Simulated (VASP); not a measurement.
A run of VASP 6.6.1 is set up as follows.

The input POSCAR:

```
Ti2O
1.0
    2.9193980238      0.0000000000      0.0000000000
   -1.4596990119      2.5282728524      0.0000000000
    0.0000000000      0.0000000000      4.7130000000
Ti O
2 1
Direct
    0.6666666667      0.3333333333      0.2787400000
    0.3333333333      0.6666666667      0.7212600000
    0.0000000000      0.0000000000      0.0000000000
```

The input INCAR.step1:

```
PREC = Accurate
ENCUT = 660
ISMEAR = -5
SIGMA = 0.1
LREAL = F
LASPH = T
NELM = 120
NBANDS = 22
GGA = PE
ALGO = Normal
EDIFF = 1E-5
LWAVE = T
LCHARG = F
GGA_COMPAT = F
```

INCAR.step2

```
PREC = Accurate
ENCUT = 660
EDIFF = 1E-6
ISMEAR = -5
SIGMA = 0.1
LREAL = F
LASPH = T
NELM = 120
ALGO = Normal
ISIF = 2
LWAVE = F
LCHARG = T
METAGGA = R2SCAN
LMIXTAU = T
LELF = T
LVHAR = T
NBANDS = 22
ISTART = 1
GGA_COMPAT = F
```

Contents of KPOINTS:

```
Automatic mesh
0
Gamma
  18 18 10
```

Potentials or basis: VASP PAW PBE potentials, release 64 (Ti_sv, O).

The run is started by

```bash
$ cat potpaw_PBE.64/Ti_sv/POTCAR potpaw_PBE.64/O/POTCAR > POTCAR
$ cp INCAR.step1 INCAR
$ mpirun -np 1 vasp_std > vasp.out
$ cp INCAR.step2 INCAR
$ mpirun -np 1 vasp_std > vasp.out
```

(1) What does it give for the band gap on the k mesh?

(2) Estimate the largest force.

## Answers

(1) zero (bands 15 and 16 overlap by 0.96 eV).

(2) 0.969 eV/Å.

Caveat: the PAW data sets were made with another functional, which shifts forces and pressure a little; tetrahedron occupations give inexact forces and stress in metals.

The r2SCAN single point behind this (3 atoms in its input) took 7.7 min on one MPI rank of Intel Xeon 6975P-C (Granite Rapids). The host was shared, so the time is rough.
